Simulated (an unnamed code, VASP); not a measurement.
## BN in VASP and in the unnamed code

```
B N
1.0
     1.25210   -2.16870    0.00000
     2.50419    0.00000    0.00000
     1.25210   -0.72290    6.96306
B N
2 2
Direct
  0.47131 0.52930 0.49888
  0.02906 0.97107 0.99999
  0.84621 0.82827 0.48538
  0.32098 0.33892 0.01304
```

Alike in both runs: task relaxation of cell and atoms; functional PBEsol; k mesh 12 × 12 × 10; occupations gaussian, width 0.05 eV; no spin polarisation.

|  | VASP | unnamed code |
| --- | --- | --- |
| version | VASP 6.6.1 | unnamed code |
| potentials or method | VASP PAW PBE potentials, release 64 (B, N) | scalar-relativistic, plane waves, PAW |
| plane-wave cutoff (eV) | 600 | 420 |
| valence electrons in the cell | 16 | 16 |

The unnamed code gave:

| Quantity | Value |
| --- | --- |
| gap on the k mesh at the Fermi level, each at its own relaxed structure (eV) | 4.24 |
| relaxed volume (Å³/atom) | 9.47 |
| relaxed length of the cell vector where the two differ most in proportion (Å) | 7.125 |

Question: Estimate VASP's values.

Answer: gap on the k mesh at the Fermi level, each at its own relaxed structure (eV): 4.15; relaxed volume (Å³/atom): 9.22; relaxed length of the cell vector where the two differ most in proportion (Å): 6.944.

VASP's potentials were made for PBE, not for PBEsol.

How long it took:

|  | VASP | unnamed code |
| --- | --- | --- |
| wall time | not given | 5.4 min |
| run on | 1 core | 1 thread |
| processor | virtual AMD Turin | Arm Neoverse V2 |
| launch command | `mpirun -np 1 vasp_std > vasp.out` | `dft run input.yaml --threads 1 --pin off --max-ram 2560MiB --backend cpu --events-out ev --progress --plain --runs-dir out` |

Each time is that of a single run on a host shared with other jobs, which can slow it. The unnamed code's time covers its whole relaxation, of 10 steps. The unnamed code was a development build.
